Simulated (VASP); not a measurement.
Runs of VASP 6.6.1 on PIr. The structure is that of space group F-43m (No. 216), or close to it. The cells are those of the table. 

```tsv
level	cell	gap on the mesh (eV)	pressure (GPa)
PBE	a = 3.751, b = 3.751, c = 3.714 Å, angles 60.3, 60.3, 59.3°, 2 atoms	none	-2.9
PBE	a = 3.738 Å, angles 60.0°, 2 atoms	none	-2.9
r2SCAN	a = 3.714 Å, angles 60.0°, 2 atoms	none	-2.9
PBE	a = 3.714, b = 3.714, c = 3.769 Å, angles 59.5, 59.5, 59.0°, 2 atoms	none	(a)
PBE	a = 3.689 Å, angles 60.0°, 2 atoms	none	4.0
```

Alike in all rows: task single point; potentials or basis VASP PAW PBE potentials, release 64 (Ir, P); no spin polarisation; k mesh 12 × 12 × 12; cutoff (eV) 520; smearing gaussian 0.05 eV.

Problem. Estimate the missing entries.

Solution. (a) 0.6.

Caveats: spin-orbit coupling is left out, which moves the levels of the heavy elements; the PAW data sets were made with another functional, which shifts forces and pressure a little (some runs).

A k mesh can miss the band edges, and the runs leave out spin-orbit coupling on Ir.

A gap of «none» marks levels without a gap at the run's occupations.

Wall time of the runs with 2 atoms in the input: PBE single point (4 runs), 14 s to 2.9 min each; r2SCAN single point, 2.7 min. They ran on one MPI rank of various AMD EPYC and Intel Xeon processors. Launch command: `mpirun -np 1 vasp_std > vasp.out`. This isn't a like-for-like benchmark. The hosts were shared, so the times are rough.
